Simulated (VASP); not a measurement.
Here is a VASP 6.6.1 calculation.

Contents of INCAR:

```
  PREC = Accurate
  ENCUT = 520
  EDIFF = 1E-6
  ISMEAR = -1
  SIGMA = 0.05
  LREAL = F
  LASPH = T
  NELM = 120
  ALGO = Normal
  ISIF = 2
  LWAVE = F
  LCHARG = F
  GGA = PS
  ISYM = 0
  NBANDS = 145
  GGA_COMPAT = F
```

Contents of KPOINTS:

```
Automatic mesh
0
Gamma
  1 1 1
  0.25 0.25 0.25
```

Contents of POSCAR:

```
Ni3Sn4
1.0
    7.0132400000      0.0802530000      0.0096480000
    0.0802530000      7.5548790000     -0.0822920000
    0.0096480000     -0.0822920000      7.3620710000
Ni Sn
9 12
Direct
    0.1025254955      0.5754032591      0.1278250263
    0.3036076781     -0.0105510132      0.7632916783
    0.1322154663      0.1028010834      0.4419680402
    0.2775120914      0.3343158481      0.2458800089
    0.9857569320      0.2235113675      0.1028810527
    0.6896182715      0.4158954219      0.6640441839
    0.0176355361      0.8984635271     -0.0018283968
    0.9412851275      0.9184279110      0.6710092514
    0.2822426452      0.4216691655      0.5973647798
   -0.0039142590      0.2203389858      0.7682186032
    0.8326126379      0.9680488471      0.3371599688
    0.0381917496      0.6131988060      0.7723932413
    0.7030166459      0.0674896164      0.9316225218
    0.3570321151      0.8612473285      0.0749800049
    0.9456913244      0.3788311805      0.4034450015
    0.4002611592      0.3379979273      0.9116998200
    0.7489150640      0.6332023855      0.0585121983
    0.4723913694      0.1450823720      0.4472073805
    0.5035655853      0.5467608592      0.3594004518
    0.1751646168      0.7562992706      0.4581485823
    0.5959897499      0.7771811098      0.6602125514
```

Potentials or basis: VASP PAW PBE potentials, release 64 (Ni, Sn_d).

Launch:

```bash
$ cat potpaw_PBE.64/Ni/POTCAR potpaw_PBE.64/Sn_d/POTCAR > POTCAR
$ mpirun -np 1 vasp_std > vasp.out
```

Question: Estimate the largest force.

Answer: 2.076 eV/Å.

Question: Predict the pressure.

Answer: 2.3 GPa.

Stress tensor (GPa, compression positive):
```
 2.08 -0.10 -1.92
-0.10  3.67 -1.35
-1.92 -1.35  1.13
```

Caveat: the k points lie up to 0.90 Å⁻¹ apart, too coarse for converged energies, forces and pressures; the atoms stand as in a frame of molecular dynamics; the PAW data sets were made with another functional, which shifts forces and pressure a little; spin-orbit coupling is left out, which moves the levels of the heavy elements. Spin polarisation is off, so any magnetic state and its effect on volume and gap are missing.

Timing: the PBEsol single point behind this (21 atoms in its input) needed 3.5 min (wall time) on one MPI rank of Intel Xeon (Emerald Rapids). The host was shared with other jobs.
